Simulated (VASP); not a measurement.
# GaN (F-43m) in VASP: notebook

The runs below take GaN through relaxation of cell and atoms, single point, with PBE.

Program: VASP 6.6.1. These are calculated values, not measurements. Logs are shortened: lines on timing, memory, paths and dates and some standing lists are left out, and cuts for length are marked.

## (1) The cell of the first run

It takes space group F-43m (No. 216, cubic). The conventional cell has a = 4.500 Å, b = 4.500 Å, c = 4.500 Å, α = 90.00°, β = 90.00°, γ = 90.00°. Ga (site symmetry -43m) has 4 N at 1.95 Å within 2.6 Å. Within 2.6 Å of N (site symmetry -43m) lie 4 Ga at 1.95 Å.

## (2) Relaxation of cell and atoms, PBE

INCAR

```
SYSTEM = GaN
PREC     = Accurate       ! precision mode
ENCUT    = 600            ! plane-wave cutoff, eV
EDIFF    = 1E-7           ! SCF threshold, eV
ISMEAR   = 0              ! smearing method
SIGMA    = 0.02           ! smearing width, eV
LREAL    = .False.        ! projectors in reciprocal space
LASPH    = .True.         ! aspherical terms in the spheres
NELM     = 120            ! most SCF steps
ALGO     = Normal         ! electronic algorithm
ISIF     = 3              ! what is computed and relaxed
LWAVE    = .False.        ! write WAVECAR
LCHARG   = .False.        ! write CHGCAR
GGA      = PE             ! functional
IBRION   = 2              ! ionic algorithm
NSW      = 100            ! ionic steps
EDIFFG   = -0.002         ! ionic threshold
GGA_COMPAT= .False.      
NELMIN   = 4
```

KPOINTS

```
regular mesh
0
Gamma
  10 10 10
  0 0 0
```

POSCAR

```
GaN
1.0
    0.0000000000      2.2500000000      2.2500000000
    2.2500000000      0.0000000000      2.2500000000
    2.2500000000      2.2500000000      0.0000000000
Ga N
1 1
Direct
    0.0000000000      0.0000000000      0.0000000000
    0.2500000000      0.2500000000      0.2500000000
```

Potentials or basis: VASP PAW PBE potentials, release 64 (Ga_d, N).

Launch:

```
cat potpaw_PBE.64/Ga_d/POTCAR potpaw_PBE.64/N/POTCAR > POTCAR
mpirun -np 1 vasp_std > vasp.out
```

OUTCAR:

```text
SYSTEM = GaN
   PREC = Accurate
   ENCUT = 600
   EDIFF = 1E-7
   ISMEAR = 0
   LREAL = .False.
   LASPH = .True.
   NELM = 120
   ISIF = 3
   GGA = PE
   IBRION = 2
   NSW = 100
   EDIFFG = -0.002
   NELMIN = 4

 ion  position               nearest neighbor table
   1  0.000  0.000  0.000-   2 1.95   2 1.95   2 1.95   2 1.95
   2  0.250  0.250  0.250-   1 1.95   1 1.95   1 1.95   1 1.95

  LATTYP: Found a face centered cubic cell.
 ALAT       =     4.5000000000

  Lattice vectors:

 A1 = (   0.0000000000,   2.2500000000,   2.2500000000)
 A2 = (   2.2500000000,   0.0000000000,   2.2500000000)
 A3 = (   2.2500000000,   2.2500000000,   0.0000000000)

Analysis of symmetry for initial positions (statically):
=====================================================================
 Subroutine PRICEL returns:
 Original cell was already a primitive cell.

 Routine SETGRP: Setting up the symmetry group for a
 face centered cubic supercell.

 Subroutine GETGRP returns: Found 24 space group operations
 (whereof 24 operations were pure point group operations)
 out of a pool of 48 trial point group operations.

The static configuration has the point symmetry T_d .

Analysis of symmetry for dynamics (positions and initial velocities):
=====================================================================
 Subroutine PRICEL returns:
 Original cell was already a primitive cell.

 Routine SETGRP: Setting up the symmetry group for a
 face centered cubic supercell.

 Subroutine GETGRP returns: Found 24 space group operations
 (whereof 24 operations were pure point group operations)
 out of a pool of 48 trial point group operations.

The dynamic configuration has the point symmetry T_d .

 Subroutine INISYM returns: Found 24 space group operations
 (whereof 24 operations are pure point group operations),
 and found     1 'primitive' translations

----------------------------------------------------------------------------------------

                                     Primitive cell

  volume of cell :      22.7812

  direct lattice vectors                    reciprocal lattice vectors
     0.000000000  2.250000000  2.250000000    -0.222222222  0.222222222  0.222222222
     2.250000000  0.000000000  2.250000000     0.222222222 -0.222222222  0.222222222
     2.250000000  2.250000000  0.000000000     0.222222222  0.222222222 -0.222222222

  length of vectors
     3.181980515  3.181980515  3.181980515     0.384900179  0.384900179  0.384900179

  position of ions in fractional coordinates (direct lattice)
     0.000000000  0.000000000  0.000000000
     0.250000000  0.250000000  0.250000000

  ion indices of the primitive-cell ions
   primitive index   ion index
                 1           1
                 2           2

----------------------------------------------------------------------------------------

 KPOINTS: regular mesh

Automatic generation of k-mesh.
 Grid dimensions read from file:
 generate k-points for:   10   10   10

 Generating k-lattice:

  Cartesian coordinates                     Fractional coordinates (reciprocal lattice)
    -0.022222222  0.022222222  0.022222222     0.100000000  0.000000000  0.000000000
     0.022222222 -0.022222222  0.022222222     0.000000000  0.100000000  0.000000000
     0.022222222  0.022222222 -0.022222222     0.000000000  0.000000000  0.100000000

  Length of vectors
     0.038490018  0.038490018  0.038490018

  Shift w.r.t. Gamma in fractional coordinates (k-lattice)
     0.000000000  0.000000000  0.000000000

 Subroutine IBZKPT returns following result:
 ===========================================

 Found     47 irreducible k-points:

 Following reciprocal coordinates:
            Coordinates               Weight
  0.000000  0.000000  0.000000      1.000000
  0.100000  0.000000  0.000000      8.000000
  0.200000  0.000000  0.000000      8.000000
  0.300000  0.000000  0.000000      8.000000
  0.400000  0.000000  0.000000      8.000000
  0.500000  0.000000  0.000000      4.000000
[... 16 lines left out ...]
  0.300000  0.300000  0.000000      6.000000
  0.400000  0.300000  0.000000     24.000000
 [... further k-points ...]
   k-points           NKPTS =     47   k-points in BZ     NKDIM =     47   number of bands    NBANDS=     13
   number of dos      NEDOS =    301   number of ions     NIONS =      2
   total plane-waves  NPLWV =  21952
   dimension x,y,z NGX =    28 NGY =   28 NGZ =   28
   dimension x,y,z NGXF=    56 NGYF=   56 NGZF=   56
   ions per type =               1   1
   NGX,Y,Z   is equivalent  to a cutoff of  14.63, 14.63, 14.63 a.u.
   NGXF,Y,Z  is equivalent  to a cutoff of  29.26, 29.26, 29.26 a.u.
 SYSTEM =  GaN
   PREC   = accura    normal or accurate (medium, high low for compatibility)
   ISTART =      0    job   : 0-new  1-cont  2-samecut
   ICHARG =      2    charge: 1-file 2-atom 10-const
   ISPIN  =      1    spin polarized calculation?
   LNONCOLLINEAR =      F non collinear calculations
   LSORBIT =      F    spin-orbit coupling
   LASPH  =      T    aspherical Exc in radial PAW
   ENCUT  =  600.0 eV  44.10 Ry    6.64 a.u.   6.36  6.36  6.36*2*pi/ulx,y,z
   NELM   =    120;   NELMIN=  4; NELMDL= -5     # of ELM steps
   EDIFF  = 0.1E-06   stopping-criterion for ELM
   LREAL  =      F    real-space projection
   EDIFFG = -.2E-02   stopping-criterion for IOM
   NSW    =    100    number of steps for IOM
   IBRION =      2    ionic relax: 0-MD 1-quasi-New 2-CG
   NFREE  =      1    steps in history (QN), initial steepest desc. (CG)
   ISIF   =      3    stress and relaxation
   ISYM   =      2    0-nonsym 1-usesym 2-fastsym
   POTIM  = 0.5000    time-step for ionic-motion
   TEBEG  =    0.0;   TEEND  =   0.0 temperature during run
   PSTRESS=    0.0 pullay stress
   NELECT =      18.0000    total number of electrons
   NUPDOWN=      -1.0000    fix difference up-down
   EMIN   =  10.00;   EMAX   =-10.00  energy-range for DOS
   EFERMI =   0.00;   METHOD = LEGACY
   ISMEAR =     0;   SIGMA  =   0.02  broadening in eV -4-tet -1-fermi 0-gaus
   EFERMI_NEDOS =   21; number of points for ismear=-14 and -15
   IALGO  =     38    algorithm
   IMIX   =      4    mixing-type and parameters
     AMIX     =   0.40;   BMIX     =  1.00
     AMIX_MAG =   1.60;   BMIX_MAG =  1.00
  volume/ion in A,a.u.               =      11.39        76.87
  Fermi-wavevector in a.u.,A,eV,Ry     =   1.513468  2.860039 31.165293  2.290584
  Thomas-Fermi vector in A             =   2.623255
   LORBIT       =      0    0 simple, 1 ext, 2 COOP (PROOUT), +10 PAW based schemes
   GGA     = PE    functional components
   LHFCALC =     F    Hartree Fock is set to
   AEXX    =    0.0000 exact exchange contribution
   IVDW    =     0    specifies the selected vdW correction
   LEPSILON=     F    determine dielectric tensor
   LRPA    =     F    only Hartree local field effects (RPA)
 conjugate gradient relaxation of ions
 non-spin polarized calculation
 Gauss-broadening in eV      SIGMA  =   0.02
  energy-cutoff  :      600.00
  volume of cell :       22.78
 maximum number of plane-waves:       778
 NGX is ok and might be reduce to    28

--------------------------------------- Ionic step        1  -------------------------------------------

 number of electron      18.0000005 magnetization

 Free energy of the ion-electron system (eV)
  ---------------------------------------------------
  ext. energy  EPLUGINS =         0.00000000
  ---------------------------------------------------
  free energy    TOTEN  =       -12.14092782 eV

  energy without entropy =      -12.14092782  energy(sigma->0) =      -12.14092782

------------------------ aborting loop because EDIFF is reached ----------------------------------------

  FORCE on cell =-STRESS in cart. coord.  units (eV):
  Direction    XX          YY          ZZ          XY          YZ          ZX
  --------------------------------------------------------------------------------------
  -------------------------------------------------------------------------------------
  Total        0.8288851      0.8288851      0.8288851      0.0000000     -0.0000000     -0.0000000
  in kB       58.2944700     58.2944700     58.2944700      0.0000000     -0.0000000     -0.0000000
  external PRESSURE =      58.2944700 kB  Pullay stress =       0.0000000 kB
[... 89 lines left out ...]
  FREE ENERGIE OF THE ION-ELECTRON SYSTEM (eV)
  ---------------------------------------------------
  free  energy   TOTEN  =       -12.1539862138 eV

  energy  without entropy=      -12.1539862138  energy(sigma->0) =      -12.15398621

[... ionic steps 4 to 12 ...]

--------------------------------------- Ionic step       13  -------------------------------------------

 number of electron      18.0000002 magnetization

------------------------ aborting loop because EDIFF is reached ----------------------------------------
[... 67 lines left out ...]
--------------------------------------- Ionic step       15  -------------------------------------------

 number of electron      18.0000002 magnetization

 Free energy of the ion-electron system (eV)
  ---------------------------------------------------
  ext. energy  EPLUGINS =         0.00000000
  ---------------------------------------------------
  free energy    TOTEN  =       -12.15398611 eV

  energy without entropy =      -12.15398611  energy(sigma->0) =      -12.15398611

 E-fermi :   5.1635     XC(G=0): -11.5211

 val. band max:        4.9874888864   @ k =   0.0000   0.0000   0.0000
 cond. band min:       6.5350906206   @ k =   0.0000   0.0000   0.0000
 fundamental gap:      1.5476017342
 Fermi energy:         5.1635375896

 k-point     1 :       0.0000    0.0000    0.0000
  band No.  band energies     occupation
      1     -10.7164      2.00000
      2      -8.4352      2.00000
      3      -8.4352      2.00000
      4      -8.4352      2.00000
      5      -8.1422      2.00000
      6      -8.1422      2.00000
      7       4.9875      2.00000
      8       4.9875      2.00000
      9       4.9875      2.00000
     10       6.5351      0.00000
     11      15.1179      0.00000
     12      15.1179      0.00000
     13      15.1179      0.00000
[... 354 lines left out ...]
  band No.  band energies     occupation
      1      -9.8387      2.00000
      2      -8.3113      2.00000
      3      -8.2287      2.00000
      4      -8.2286      2.00000
      5      -8.0863      2.00000
      6      -7.1854      2.00000
      7       0.0280      2.00000
      8       2.5992      2.00000
      9       2.9134      2.00000
     10       9.4024      0.00000
     11      11.9333      0.00000
     12      15.6591      0.00000
     13      17.6037      0.00000

 [... further k-points ...]

------------------------ aborting loop because EDIFF is reached ----------------------------------------

  FORCE on cell =-STRESS in cart. coord.  units (eV):
  Direction    XX          YY          ZZ          XY          YZ          ZX
  --------------------------------------------------------------------------------------
  -------------------------------------------------------------------------------------
  Total       -0.0031195     -0.0031195     -0.0031195     -0.0000000     -0.0000000     -0.0000000
  in kB       -0.2124637     -0.2124637     -0.2124637     -0.0000000     -0.0000000     -0.0000000
  external PRESSURE =      -0.2124637 kB  Pullay stress =       0.0000000 kB
[... 17 lines left out ...]
  FREE ENERGIE OF THE ION-ELECTRON SYSTEM (eV)
  ---------------------------------------------------
  free  energy   TOTEN  =       -12.1539861086 eV

  energy  without entropy=      -12.1539861086  energy(sigma->0) =      -12.15398611

 reached required accuracy - stopping structural energy minimisation
```

It took 1.9 min on 1 thread of Intel Xeon 8481C, shared host; peak memory 0.18 GiB.

Results:

- Free energy: -12.1540 eV
- Relaxed volume: 11.76 Å³/atom
- Relaxed cell: a = 3.216 Å, b = 3.216 Å, c = 3.216 Å, α = 60.00°, β = 60.00°, γ = 60.00°
- Space group after relaxing (to 0.1 Å): F-43m (No. 216)
- Energy gained by relaxing: 6.5 meV/atom
- Ionic steps: 15
- Pressure after relaxing: 0.0 GPa
- Band gap on the k mesh: 1.55 eV

The path:
```tsv
step	energy change (eV)	largest force (eV/Å)	pressure (GPa)	volume (Å³)
1	0.0000	0.0000	5.83	22.78
2	-0.0039	0.0000	-4.38	24.18
3	-0.0131	0.0000	-0.03	23.52
4	-0.0131	0.0000	0.10	23.51
5	-0.0131	0.0000	0.09	23.51
6	-0.0131	0.0000	0.07	23.51
7	-0.0131	0.0000	0.08	23.51
8	-0.0131	0.0000	0.08	23.51
9	-0.0131	0.0000	0.08	23.51
10	-0.0131	0.0000	0.08	23.51
11	-0.0131	0.0000	0.08	23.51
12	-0.0131	0.0000	0.06	23.51
13	-0.0131	0.0000	0.04	23.51
14	-0.0131	0.0000	0.03	23.52
15	-0.0131	0.0000	-0.02	23.52
```

Final structure:
```
Ga N
1.0
     0.00000    2.27418    2.27418
     2.27418    0.00000    2.27418
     2.27418    2.27418    0.00000
Ga N
1 1
Direct
  0.00000 0.00000 0.00000
  0.25000 0.25000 0.25000
```

## (3) Single point, PBE

This run uses another cell than the first one, of 11.77 Å³/atom.

INCAR

```
ALGO = Normal
EDIFF = 1E-6
ENCUT = 600
GGA = PE
GGA_COMPAT = F
ISIF = 2
ISMEAR = 0
LASPH = T
LCHARG = F
LREAL = F
LWAVE = F
NBANDS = 16
NELM = 120
PREC = Accurate
SIGMA = 0.02
```

KPOINTS

```
k-points
0
Gamma
  10 10 10
```

POSCAR

```
GaN
1.0
    0.0000000000      2.2744128135      2.2744128135
    2.2744128135      0.0000000000      2.2744128135
    2.2744128135      2.2744128135      0.0000000000
Ga N
1 1
Direct
    0.0000000000      0.0000000000      0.0000000000
    0.2500000000      0.2500000000      0.2500000000
```

Potentials or basis: VASP PAW PBE potentials, release 64 (Ga_d, N).

Launch:

```
cat potpaw_PBE.64/Ga_d/POTCAR potpaw_PBE.64/N/POTCAR > POTCAR
mpirun -np 1 vasp_std > vasp.out
```

Wall time 25 s (1 thread of Intel Xeon 8481C, shared host); peak memory 0.17 GiB.

The run converged. Its results:

```
Free energy            : -12.1550 eV
Pressure               : -0.1 GPa
Band gap on the k mesh : 1.55 eV
```

Levels at points of the mesh, in eV from the valence-band top:
| k point | band 6 | band 7 | band 8 | band 9 | band 10 | band 11 | band 12 | band 13 |
| --- | --- | --- | --- | --- | --- | --- | --- | --- |
| (0.00, 0.00, 0.00) | -13.13 | 0.00 | 0.00 | 0.00 | 1.55 | 10.13 | 10.13 | 10.13 |
| (0.50, 0.00, 0.00) | -11.88 | -6.86 | -0.93 | -0.93 | 4.45 | 8.59 | 10.22 | 10.22 |
| (0.50, 0.50, 0.00) | -11.45 | -6.01 | -2.61 | -2.61 | 3.34 | 6.50 | 11.52 | 13.67 |

## (4) Single point, PBE

INCAR, as its differences from that of step 3:

```diff
@@ -14,2 +14,2 @@
 PREC = Accurate
-SIGMA = 0.02
+SIGMA = 0.1
```

KPOINTS

```
k-points
0
Gamma
  8 8 8
```

POSCAR

```
GaN
1.0
    0.0000000000      2.2500000000      2.2500000000
    2.2500000000      0.0000000000      2.2500000000
    2.2500000000      2.2500000000      0.0000000000
Ga N
1 1
Direct
    0.0000000000      0.0000000000      0.0000000000
    0.2500000000      0.2500000000      0.2500000000
```

Potentials or basis: VASP PAW PBE potentials, release 64 (Ga_d, N).

Launch:

```
cat potpaw_PBE.64/Ga_d/POTCAR potpaw_PBE.64/N/POTCAR > POTCAR
mpirun -np 1 vasp_std > vasp.out
```

OUTCAR:

```text
EDIFF = 1E-6
   ENCUT = 600
   GGA = PE
   ISIF = 2
   ISMEAR = 0
   LASPH = T
   LREAL = F
   NELM = 120
   PREC = Accurate

 ion  position               nearest neighbor table
   1  0.000  0.000  0.000-   2 1.95   2 1.95   2 1.95   2 1.95
   2  0.250  0.250  0.250-   1 1.95   1 1.95   1 1.95   1 1.95

  LATTYP: Found a face centered cubic cell.
 ALAT       =     4.5000000000

  Lattice vectors:

 A1 = (   0.0000000000,   2.2500000000,   2.2500000000)
[... 643 lines left out ...]
------------------------ aborting loop because EDIFF is reached ----------------------------------------

  FORCE on cell =-STRESS in cart. coord.  units (eV):
  Direction    XX          YY          ZZ          XY          YZ          ZX
  --------------------------------------------------------------------------------------
  -------------------------------------------------------------------------------------
  Total        0.8309021      0.8309021      0.8309021      0.0000000      0.0000000     -0.0000000
  in kB       58.4363217     58.4363217     58.4363217      0.0000000      0.0000000     -0.0000000
  external PRESSURE =      58.4363217 kB  Pullay stress =       0.0000000 kB

 VOLUME and BASIS-vectors are now :
 -----------------------------------------------------------------------------
  energy-cutoff  :      600.00
  volume of cell :       22.78
      direct lattice vectors                 reciprocal lattice vectors
     0.000000000  2.250000000  2.250000000    -0.222222222  0.222222222  0.222222222
     2.250000000  0.000000000  2.250000000     0.222222222 -0.222222222  0.222222222
     2.250000000  2.250000000  0.000000000     0.222222222  0.222222222 -0.222222222

 POSITION                                       TOTAL-FORCE (eV/Angst)
 -----------------------------------------------------------------------------------
      0.00000      0.00000      0.00000         0.000000      0.000000      0.000000
      1.12500      1.12500      1.12500        -0.000000     -0.000000     -0.000000
 -----------------------------------------------------------------------------------
    total drift:                                0.000000      0.000000      0.000000

  FREE ENERGIE OF THE ION-ELECTRON SYSTEM (eV)
  ---------------------------------------------------
  free  energy   TOTEN  =       -12.1404657408 eV

  energy  without entropy=      -12.1404657408  energy(sigma->0) =      -12.14046574
```

OSZICAR:

```text
N       E                     dE             d eps       ncg     rms          rms(c)
DAV:   1     0.895500332560E+02    0.89550E+02   -0.10249E+04  1032   0.216E+03
DAV:   2    -0.786415819475E+01   -0.97414E+02   -0.89741E+02  1088   0.355E+02
DAV:   3    -0.140661909457E+02   -0.62020E+01   -0.61765E+01  1016   0.767E+01
DAV:   4    -0.141482289552E+02   -0.82038E-01   -0.82024E-01  1240   0.942E+00
DAV:   5    -0.141492524709E+02   -0.10235E-02   -0.10235E-02  1032   0.956E-01    0.773E+00
DAV:   6    -0.121386202285E+02    0.20106E+01   -0.49285E+00  1440   0.403E+01    0.267E+00
DAV:   7    -0.121476065356E+02   -0.89863E-02   -0.32674E-01  1000   0.656E+00    0.175E+00
DAV:   8    -0.121440424962E+02    0.35640E-02   -0.56339E-02  1144   0.337E+00    0.735E-01
DAV:   9    -0.121402250789E+02    0.38174E-02   -0.14160E-02  1384   0.282E+00    0.191E-01
DAV:  10    -0.121405526114E+02   -0.32753E-03   -0.15182E-03  1104   0.586E-01    0.844E-02
DAV:  11    -0.121404598586E+02    0.92753E-04   -0.30130E-04  1392   0.277E-01    0.113E-02
DAV:  12    -0.121404659355E+02   -0.60769E-05   -0.30788E-05  1040   0.639E-02    0.111E-02
DAV:  13    -0.121404657408E+02    0.19465E-06   -0.12357E-06  1008   0.176E-02
   1 F= -.12140466E+02 E0= -.12140466E+02  d E =-.659305E-13
```

stdout:

```text
POSCAR found type information on POSCAR GaN
 POSCAR found :  2 types and       2 ions
 scaLAPACK will be used
 LDA part: xc-table for (Slater+PW92), standard interpolation
 POSCAR, INCAR and KPOINTS ok, starting setup
 FFT: planning ... GRIDC
 FFT: planning ... GRID_SOFT
 FFT: planning ... GRID
 WAVECAR not read
 entering main loop
```

Run time: 15 s. Hardware: 1 thread of Intel Xeon 8481C, shared host; peak memory 0.16 GiB.

Results:

```yaml
Free_energy: -12.1405 eV
Pressure: 5.8 GPa
Band_gap_on_the_k_mesh: 1.75 eV
```

Caveat: the cell stands under pressure.

(Continued in part 2 of 2.)
